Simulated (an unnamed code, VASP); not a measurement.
**One calculation of RbAgBr2, two programs**

File POSCAR:

```
RbAgBr2
1.0
    4.5179929797      0.0000000000      0.0000000000
    0.0000000000      4.5179929797      0.0000000000
    0.0000000000      0.0000000000      6.3563246931
Rb Br Ag
1 2 1
Direct
    0.0000000000      0.0000000000      0.0000000000
    0.0000000000      0.0000000000      0.5000000000
    0.5000000000      0.5000000000      0.0000000000
    0.5000000000      0.5000000000      0.5000000000
```

The input INCAR.step1:

```
SYSTEM = RbAgBr2
PREC = Accurate
ENCUT = 520
EDIFF = 1E-5
ISMEAR = 0
SIGMA = 0.01
LREAL = .FALSE.
LASPH = .TRUE.
NELM = 80
ALGO = Normal
ISIF = 2
LWAVE = .TRUE.
NBANDS = 25
GGA = PE
```

The input INCAR.step2:

```
SYSTEM = RbAgBr2
PREC = Accurate
ENCUT = 520
EDIFF = 1E-6
ISMEAR = 0
SIGMA = 0.01
LREAL = .FALSE.
LASPH = .TRUE.
NELM = 80
ALGO = Normal
ISIF = 2
LWAVE = .FALSE.
LCHARG = .TRUE.
GGA = PE
LHFCALC = .TRUE.
AEXX = 0.4
PRECFOCK = Normal
LELF = .TRUE.
LVHAR = .TRUE.
NBANDS = 25
ISTART = 1
```

File KPOINTS:

```
regular mesh
0
G
  4 4 2
  0 0 0
```

Input for the unnamed code:

```yaml
crystal:
  lattice:
    - [4.5179929797, 0.0, 0.0]
    - [0.0, 4.5179929797, 0.0]
    - [0.0, 0.0, 6.3563246931]
  atoms:
    - { symbol: Rb, position: [0.0, 0.0, 0.0] }
    - { symbol: Br, position: [0.0, 0.0, 0.5] }
    - { symbol: Ag, position: [0.5, 0.5, 0.5] }
    - { symbol: Br, position: [0.5, 0.5, 0.0] }
kpoints:
  mp_grid: { grid: [4, 4, 2] }
hamiltonian:
  xc: { exchange: pbe, correlation: pbe, exx: { coeff: 0.4 } }
scf:
  occupations: { method: fixed }
  n_extra_bands: 5
output:
  forces: true
  stress: true
  eigenvalues: true
```

Alike in both runs: task single point; functional PBE-based global hybrid with a share of 0.4 of exact exchange; k mesh 4 × 4 × 2; no spin polarisation.

|  | VASP | unnamed code |
| --- | --- | --- |
| version | VASP 6.6.1 | unnamed code |
| potentials or method | VASP PAW PBE potentials, release 64 (Rb_sv, Br, Ag) | plane waves |
| plane-wave cutoff (eV) | 520 | 420 |
| occupations | gaussian, width 0.01 eV | fixed |
| valence electrons in the cell | 34 | 42 |

```tsv
	VASP	unnamed code	unnamed code less VASP
gap on the k mesh at the Fermi level (eV)	4.49	4.47	-0.018
pressure (GPa)	0.4	0.5	+0.11
```

VASP's potentials were made for PBE, not for PBE-based global hybrid. VASP's potentials hold 34 valence electrons a cell and the unnamed code's 42, so a difference there can come from the potentials and not from the codes. The unnamed code's warnings: stress exchange threshold loose, stress scf threshold loose.

The k mesh is coarse, so the values compare programs but aren't converged.

Time and hardware:

|  | unnamed code | VASP |
| --- | --- | --- |
| wall time | 33 s | not given |
| run on | 4 threads | 1 core |
| processor | Arm Neoverse N1 | Intel Xeon 8259CL |
| launch command | `dft run input.yaml --threads 4 --pin off --max-ram 3686MiB --backend cpu --events-out ev --progress --plain --runs-dir out` | `mpirun -np 1 vasp_std > vasp.out` |

Each run was timed once on a shared host, so it is rough. A run may also have computed things that aren't shown. The unnamed code was a development build.
